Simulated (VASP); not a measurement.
Runs of VASP 6.6.1 on Al. The structure is that of space group R-3m (No. 166), or close to it. The cells are those of the table. 

```tsv
cell	further INCAR settings	gap on the mesh (eV)	pressure (GPa)
a = 2.912 Å, angles 112.1°, 1 atom	ALGO = Fast; EDIFF = 1e-06; NBANDS = 8	none	3.4
a = 3.380 Å, angles 117.0°, 1 atom	ALGO = Fast; EDIFF = 1e-06; NBANDS = 8	none	92.8
a = 2.632 Å, angles 101.6°, 1 atom	ALGO = Fast; EDIFF = 1e-06; NBANDS = 8	none	8.2
a = 3.053 Å, angles 114.3°, 1 atom	ALGO = Fast; EDIFF = 1e-07; NBANDS = 8	none	(b)
a = 2.700 Å, angles 105.7°, 1 atom	ALGO = Fast; EDIFF = 1e-06; NBANDS = 8	none	3.0
a = 3.201 Å, angles 115.8°, 1 atom	ALGO = Fast; EDIFF = 1e-06; NBANDS = 8	none	(a)
a = 2.582 Å, angles 95.9°, 1 atom	ALGO = Fast; EDIFF = 1e-06; NBANDS = 8	none	12.9
```

Alike in all rows: task single point; level PBE; potentials or basis VASP PAW PBE potentials, release 64 (Al); no spin polarisation; k mesh 28 × 28 × 28; cutoff (eV) 520; smearing gaussian 0.15 eV.

Estimate the missing entries.

(a) 47.6; (b) 18.5.

Caveats: the cell stands under pressure.

A gap of «none» marks levels without a gap at the run's occupations.

Time and hardware: 7 timed runs behind this (PBE single point) took 1.7 to 7.2 min of wall time each (median 2.5 min), on one MPI rank of Intel Xeon 6975P-C (Granite Rapids). Launch command: `mpirun -np 1 vasp_std > vasp.out`. The hosts were shared, so the times are rough.
